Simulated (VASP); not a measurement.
Input of a VASP 6.6.1 run:

Contents of INCAR:

```
PREC     = Accurate       # precision mode
ENCUT    = 520            # plane-wave cutoff, eV
EDIFF    = 1E-6           # SCF threshold, eV
ISMEAR   = 0              # smearing method
SIGMA    = 0.15           # smearing width, eV
LREAL    = False          # projectors in reciprocal space
LASPH    = True           # aspherical terms in the spheres
NELM     = 100            # most SCF steps
ALGO     = Fast           # electronic algorithm
ISIF     = 2              # what is computed and relaxed
LWAVE    = False          # write WAVECAR
LCHARG   = False          # write CHGCAR
GGA      = PS             # functional
NBANDS   = 19             # bands
```

Contents of KPOINTS:

```
regular mesh
0
Gamma
  24 24 14
```

File POSCAR:

```
Ti
1.0
    2.9004352003      0.0000000000      0.0000000000
   -1.4502176001      2.5118505655      0.0000000000
    0.0000000000      0.0000000000      4.5909904468
Ti
2
Direct
    0.3333333333      0.6666666667      0.2238618493
    0.6666666667      0.3333333333      0.7761381507
```

Potentials or basis: VASP PAW PBE potentials, release 64 (Ti_sv).

Launch:

```sh
$ cat potpaw_PBE.64/Ti_sv/POTCAR > POTCAR
$ mpirun -np 1 vasp_std > vasp.out
```

(1) What does it give for the largest force?

(2) Predict the band gap on the k mesh.

(3) Predict the pressure.

## Answers

(1) 1.344 eV/Å.

(2) zero (bands 12 and 13 overlap by 1.08 eV).

(3) 2.3 GPa.

Caveat: the cell differs from its parent crystal (atoms displaced along a vibrational mode); the PAW data sets were made with another functional, which shifts forces and pressure a little.

Run time: the PBEsol single point behind this (2 atoms in its input) took 9.2 min of wall time on one MPI rank of Intel Xeon 6975P-C (Granite Rapids). The host was shared with other jobs, which can slow a run.
